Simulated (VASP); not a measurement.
# Mo3P2 (Fmmm) in VASP: relaxation of cell and atoms with PBE

Aim: the relaxation of cell and atoms of Mo3P2 with PBE.

Program: VASP 6.6.1. These are calculated values, not measurements. Logs are shortened: lines on timing, memory, paths and dates and some standing lists are left out, and cuts for length are marked.

## 1. The cell of the first run

The structure is orthorhombic, space group Fmmm (No. 69). The conventional cell has a = 7.600 Å, b = 8.133 Å, c = 12.340 Å, α = 90.00°, β = 90.00°, γ = 90.00°. Mo (site symmetry m) has 2 Mo at 1.81 to 1.82 Å within 2.4 Å. Within 2.4 Å of Mo (site symmetry mm2) lie 2 Mo at 1.82 Å. Within 3.9 Å of P (site symmetry m2m) lie 10 Mo at 2.92 to 2.99 Å and 7 P at 3.55 to 3.84 Å. Within 3.9 Å of P (site symmetry 222) lie 8 Mo at 3.00 to 3.05 Å and 6 P at 3.63 to 3.80 Å.

## 2. Relaxation of cell and atoms, PBE

File INCAR:

```
  PREC = Accurate
  ENCUT = 600
  EDIFF = 1E-7
  ISMEAR = 0
  SIGMA = 0.1
  LREAL = False
  LASPH = True
  NELM = 100
  ALGO = Normal
  ISIF = 3
  LWAVE = False
  LCHARG = False
  GGA = PE
  IBRION = 2
  NSW = 90
  EDIFFG = -0.04
```

File KPOINTS:

```
regular mesh
0
Gamma
  4 4 4
```

File POSCAR:

```
Mo3P2
1.0
    0.0000000000      4.0662861382      6.1700757095
    3.8001491655      0.0000000000      6.1700757095
    3.8001491655      4.0662861382      0.0000000000
Mo P
6 4
Direct
    0.7197000000      0.1333000000      0.2803000000
    0.8667000000      0.2803000000      0.1333000000
    0.2803000000      0.8667000000      0.7197000000
    0.1333000000      0.7197000000      0.8667000000
    0.8519000000      0.8519000000      0.1481000000
    0.1481000000      0.1481000000      0.8519000000
    0.7180000000      0.2820000000      0.7180000000
    0.2820000000      0.7180000000      0.2820000000
    0.2500000000      0.2500000000      0.2500000000
    0.7500000000      0.7500000000      0.7500000000
```

Potentials or basis: VASP PAW PBE potentials, release 64 (Mo_sv, P).

Run with:

```bash
cat potpaw_PBE.64/Mo_sv/POTCAR potpaw_PBE.64/P/POTCAR > POTCAR
mpirun -np 1 vasp_std > vasp.out
```

OUTCAR:

```text
PREC = Accurate
   ENCUT = 600
   EDIFF = 1E-7
   ISMEAR = 0
   LREAL = False
   LASPH = True
   NELM = 100
   ISIF = 3
   GGA = PE
   IBRION = 2
   NSW = 90
   EDIFFG = -0.04

 ion  position               nearest neighbor table
   1  0.720  0.133  0.280-   2 1.81   5 1.82   8 2.92   7 2.92   7 2.99   8 2.99  10 3.00   9 3.00
                             4 3.14   6 3.15
   2  0.867  0.280  0.133-   1 1.81   6 1.82   7 2.92   8 2.92   7 2.99   8 2.99   9 3.00  10 3.00
                             3 3.14   5 3.15
   3  0.280  0.867  0.720-   4 1.81   6 1.82   7 2.92   8 2.92   7 2.99   8 2.99   9 3.00  10 3.00
                             2 3.14   5 3.15
   4  0.133  0.720  0.867-   3 1.81   5 1.82   8 2.92   7 2.92   7 2.99   8 2.99  10 3.00   9 3.00
                             1 3.14   6 3.15
   5  0.852  0.852  0.148-   1 1.82   4 1.82   7 2.93   8 2.93   9 3.05   9 3.05  10 3.05  10 3.05
                             2 3.15   3 3.15
   6  0.148  0.148  0.852-   2 1.82   3 1.82   7 2.93   8 2.93  10 3.05  10 3.05   9 3.05   9 3.05
                             1 3.15   4 3.15
   7  0.718  0.282  0.718-   3 2.92   2 2.92   1 2.92   4 2.92   6 2.93   5 2.93   3 2.99   2 2.99
                             1 2.99   4 2.99
   8  0.282  0.718  0.282-   4 2.92   1 2.92   3 2.92   2 2.92   5 2.93   6 2.93   3 2.99   2 2.99
                             1 2.99   4 2.99
   9  0.250  0.250  0.250-   1 3.00   2 3.00   3 3.00   4 3.00   5 3.05   5 3.05   6 3.05   6 3.05

  10  0.750  0.750  0.750-   1 3.00   2 3.00   3 3.00   4 3.00   6 3.05   6 3.05   5 3.05   5 3.05

  LATTYP: Found a face centered orthorhombic cell.
 ALAT       =     7.6002983310
 B/A-ratio  =     1.0700332964
 C/A-ratio  =     1.6236403996

  Lattice vectors:

 A1 = (   0.0000000000,   4.0662861382,   6.1700757095)
 A2 = (   3.8001491655,   0.0000000000,   6.1700757095)
 A3 = (   3.8001491655,   4.0662861382,   0.0000000000)

Analysis of symmetry for initial positions (statically):
=====================================================================
 Subroutine PRICEL returns:
 Original cell was already a primitive cell.

 Routine SETGRP: Setting up the symmetry group for a
 face centered orthorhombic supercell.

 Subroutine GETGRP returns: Found  8 space group operations
 (whereof  8 operations were pure point group operations)
 out of a pool of  8 trial point group operations.

The static configuration has the point symmetry D_2h.

Analysis of symmetry for dynamics (positions and initial velocities):
=====================================================================
 Subroutine PRICEL returns:
 Original cell was already a primitive cell.

 Routine SETGRP: Setting up the symmetry group for a
 face centered orthorhombic supercell.

 Subroutine GETGRP returns: Found  8 space group operations
 (whereof  8 operations were pure point group operations)
 out of a pool of  8 trial point group operations.

The dynamic configuration has the point symmetry D_2h.

 Subroutine INISYM returns: Found  8 space group operations
 (whereof  8 operations are pure point group operations),
 and found     1 'primitive' translations

----------------------------------------------------------------------------------------

                                     Primitive cell

  volume of cell :     190.6861

  direct lattice vectors                    reciprocal lattice vectors
     0.000000000  4.066286138  6.170075709    -0.131573783  0.122962326  0.081036283
     3.800149166  0.000000000  6.170075709     0.131573783 -0.122962326  0.081036283
     3.800149166  4.066286138  0.000000000     0.131573783  0.122962326 -0.081036283

  length of vectors
     7.389486939  7.246445193  5.565592209     0.197479804  0.197479804  0.197479804

  position of ions in fractional coordinates (direct lattice)
     0.719700000  0.133300000  0.280300000
     0.866700000  0.280300000  0.133300000
     0.280300000  0.866700000  0.719700000
     0.133300000  0.719700000  0.866700000
     0.851900000  0.851900000  0.148100000
     0.148100000  0.148100000  0.851900000
     0.718000000  0.282000000  0.718000000
     0.282000000  0.718000000  0.282000000
     0.250000000  0.250000000  0.250000000
     0.750000000  0.750000000  0.750000000

  ion indices of the primitive-cell ions
   primitive index   ion index
                 1           1
                 2           2
                 3           3
                 4           4
                 5           5
                 6           6
                 7           7
                 8           8
                 9           9
                10          10

----------------------------------------------------------------------------------------

 KPOINTS: regular mesh

Automatic generation of k-mesh.
 Grid dimensions read from file:
 generate k-points for:    4    4    4

 Generating k-lattice:

  Cartesian coordinates                     Fractional coordinates (reciprocal lattice)
    -0.032893446  0.030740581  0.020259071     0.250000000  0.000000000  0.000000000
     0.032893446 -0.030740581  0.020259071     0.000000000  0.250000000  0.000000000
     0.032893446  0.030740581 -0.020259071     0.000000000  0.000000000  0.250000000

  Length of vectors
     0.049369951  0.049369951  0.049369951

  Shift w.r.t. Gamma in fractional coordinates (k-lattice)
     0.000000000  0.000000000  0.000000000

 Subroutine IBZKPT returns following result:
 ===========================================

 Found     18 irreducible k-points:

 Following reciprocal coordinates:
            Coordinates               Weight
  0.000000  0.000000  0.000000      1.000000
  0.250000  0.000000  0.000000      8.000000
  0.500000  0.000000  0.000000      4.000000
  0.250000  0.250000  0.000000      2.000000
  0.500000  0.250000  0.000000      8.000000
 -0.250000  0.250000  0.000000      4.000000
[... 10 lines left out ...]
 -0.250000  0.250000  0.500000      2.000000
  0.000000  0.500000  0.500000      1.000000
   k-points           NKPTS =     18   k-points in BZ     NKDIM =     18   number of bands    NBANDS=     62
   number of dos      NEDOS =    301   number of ions     NIONS =     10
   total plane-waves  NPLWV = 172800
   dimension x,y,z NGX =    60 NGY =   60 NGZ =   48
   dimension x,y,z NGXF=   120 NGYF=  120 NGZF=   96
   ions per type =               6   4
   NGX,Y,Z   is equivalent  to a cutoff of  13.50, 13.77, 14.34 a.u.
   NGXF,Y,Z  is equivalent  to a cutoff of  27.00, 27.53, 28.68 a.u.
 SYSTEM =  unknown system
   PREC   = accura    normal or accurate (medium, high low for compatibility)
   ISTART =      0    job   : 0-new  1-cont  2-samecut
   ICHARG =      2    charge: 1-file 2-atom 10-const
   ISPIN  =      1    spin polarized calculation?
   LNONCOLLINEAR =      F non collinear calculations
   LSORBIT =      F    spin-orbit coupling
   LASPH  =      T    aspherical Exc in radial PAW
   ENCUT  =  600.0 eV  44.10 Ry    6.64 a.u.  14.76 14.47 11.12*2*pi/ulx,y,z
   NELM   =    100;   NELMIN=  2; NELMDL= -5     # of ELM steps
   EDIFF  = 0.1E-06   stopping-criterion for ELM
   LREAL  =      F    real-space projection
   EDIFFG = -.4E-01   stopping-criterion for IOM
   NSW    =     90    number of steps for IOM
   IBRION =      2    ionic relax: 0-MD 1-quasi-New 2-CG
   NFREE  =      1    steps in history (QN), initial steepest desc. (CG)
   ISIF   =      3    stress and relaxation
   ISYM   =      2    0-nonsym 1-usesym 2-fastsym
   POTIM  = 0.5000    time-step for ionic-motion
   TEBEG  =    0.0;   TEEND  =   0.0 temperature during run
   PSTRESS=    0.0 pullay stress
   NELECT =     104.0000    total number of electrons
   NUPDOWN=      -1.0000    fix difference up-down
   EMIN   =  10.00;   EMAX   =-10.00  energy-range for DOS
   EFERMI =   0.00;   METHOD = LEGACY
   ISMEAR =     0;   SIGMA  =   0.10  broadening in eV -4-tet -1-fermi 0-gaus
   EFERMI_NEDOS =   21; number of points for ismear=-14 and -15
   IALGO  =     38    algorithm
   IMIX   =      4    mixing-type and parameters
     AMIX     =   0.40;   BMIX     =  1.00
     AMIX_MAG =   1.60;   BMIX_MAG =  1.00
  volume/ion in A,a.u.               =      19.07       128.68
  Fermi-wavevector in a.u.,A,eV,Ry     =   1.337559  2.527620 24.341692  1.789064
  Thomas-Fermi vector in A             =   2.466098
   LORBIT       =      0    0 simple, 1 ext, 2 COOP (PROOUT), +10 PAW based schemes
   GGA     = PE    functional components
   LHFCALC =     F    Hartree Fock is set to
   AEXX    =    0.0000 exact exchange contribution
   IVDW    =     0    specifies the selected vdW correction
   LEPSILON=     F    determine dielectric tensor
   LRPA    =     F    only Hartree local field effects (RPA)
 conjugate gradient relaxation of ions
 non-spin polarized calculation
 Gauss-broadening in eV      SIGMA  =   0.10
  energy-cutoff  :      600.00
  volume of cell :      190.69
 maximum number of plane-waves:      6397
   NGX = 29   NGY = 29   NGZ = 23

--------------------------------------- Ionic step        1  -------------------------------------------

 number of electron     104.0000000 magnetization

 Free energy of the ion-electron system (eV)
  ---------------------------------------------------
  ext. energy  EPLUGINS =         0.00000000
  ---------------------------------------------------
  free energy    TOTEN  =       -53.35733379 eV

  energy without entropy =      -53.32182459  energy(sigma->0) =      -53.33957919

------------------------ aborting loop because EDIFF is reached ----------------------------------------

  FORCE on cell =-STRESS in cart. coord.  units (eV):
  Direction    XX          YY          ZZ          XY          YZ          ZX
  --------------------------------------------------------------------------------------
  -------------------------------------------------------------------------------------
  Total      112.3883328     -4.7276633    115.1373339      0.0000000      0.0000000      0.0000000
  in kB      944.3059851    -39.7226349    967.4035621      0.0000000      0.0000000      0.0000000
  external PRESSURE =     623.9956375 kB  Pullay stress =       0.0000000 kB
[... 2470 lines left out ...]
     61      10.9612      0.00000
     62      11.1341      0.00000

[... ionic steps 4 to 57 ...]

--------------------------------------- Ionic step       58  -------------------------------------------

 number of electron     104.0000002 magnetization

------------------------ aborting loop because EDIFF is reached ----------------------------------------

  FORCE on cell =-STRESS in cart. coord.  units (eV):
  Direction    XX          YY          ZZ          XY          YZ          ZX
  --------------------------------------------------------------------------------------
  -------------------------------------------------------------------------------------
  Total       -0.5244204     -0.2930989     -0.4550780      0.0000000      0.0000000      0.0000000
  in kB       -5.7527521     -3.2152167     -4.9920846      0.0000000      0.0000000      0.0000000
  external PRESSURE =      -4.6533512 kB  Pullay stress =       0.0000000 kB
[... 73 lines left out ...]
  energy  without entropy=      -88.2142721267  energy(sigma->0) =      -88.23462078

--------------------------------------- Ionic step       60  -------------------------------------------

 number of electron     104.0000002 magnetization

 Free energy of the ion-electron system (eV)
  ---------------------------------------------------
  ext. energy  EPLUGINS =         0.00000000
  ---------------------------------------------------
  free energy    TOTEN  =       -88.25563552 eV

  energy without entropy =      -88.21473319  energy(sigma->0) =      -88.23518436

 E-fermi :  12.2068     XC(G=0): -12.7737

 val. band max:       12.1900101409   @ k =   0.2500   0.0000   0.0000
 cond. band min:      12.2331827704   @ k =   0.5000   0.2500   0.0000
 fundamental gap:      0.0431726294
 Fermi energy:        12.2067576471

 k-point     1 :       0.0000    0.0000    0.0000
  band No.  band energies     occupation
      1     -49.1657      2.00000
      2     -49.1331      2.00000
      3     -48.6923      2.00000
      4     -48.6764      2.00000
      5     -48.5738      2.00000
      6     -48.5570      2.00000
[... 1196 lines left out ...]
  FREE ENERGIE OF THE ION-ELECTRON SYSTEM (eV)
  ---------------------------------------------------
  free  energy   TOTEN  =       -88.2556355233 eV

  energy  without entropy=      -88.2147331926  energy(sigma->0) =      -88.23518436

 reached required accuracy - stopping structural energy minimisation
```

Run time: 2.3 h. Hardware: 1 thread of Intel Xeon 6975P-C (Granite Rapids), shared host; peak memory 0.61 GiB.

What came out:

* Free energy: -88.2556 eV
* Relaxed volume: 14.57 Å³/atom
* Relaxed cell: a = 7.287 Å, b = 8.041 Å, c = 4.924 Å, α = 63.12°, β = 79.82°, γ = 37.06°
* Space group after relaxing (to 0.1 Å): Fmmm (No. 69)
* Pressure after relaxing: 0.0 GPa
* Largest force after relaxing: 0.033 eV/Å
* Band gap on the k mesh: zero (bands 52 and 53 overlap by 0.66 eV)

Forces in eV/Å, atoms in the order of the input:
```
Mo  -0.028  0.000  0.017
Mo  -0.028  0.000 -0.017
Mo   0.028  0.000 -0.017
Mo   0.028  0.000  0.017
Mo   0.000  0.000 -0.002
Mo   0.000  0.000  0.002
P    0.000  0.004  0.000
P    0.000 -0.004  0.000
P    0.000  0.000  0.000
P    0.000  0.000  0.000
```

Stress tensor (GPa, compression positive):
```
 0.02  0.00  0.00
 0.00  0.10  0.00
 0.00  0.00 -0.03
```

Final structure:
```
Mo P
1.0
     0.00000    2.51810    6.83812
     4.23128    0.00000    6.83812
     4.23128    2.51810    0.00000
Mo P
6 4
Direct
  0.54648 0.23246 0.45352
  0.76754 0.45352 0.23246
  0.45352 0.76754 0.54648
  0.23246 0.54648 0.76754
  0.81341 0.81341 0.18659
  0.18659 0.18659 0.81341
  0.78412 0.21588 0.78412
  0.21588 0.78412 0.21588
  0.25000 0.25000 0.25000
  0.75000 0.75000 0.75000
```

Caveat: the volume moved by over 15 % at a fixed basis, so the end points are rough.

The gap in the log of VASP goes by the Fermi energy; the results here count the filled bands.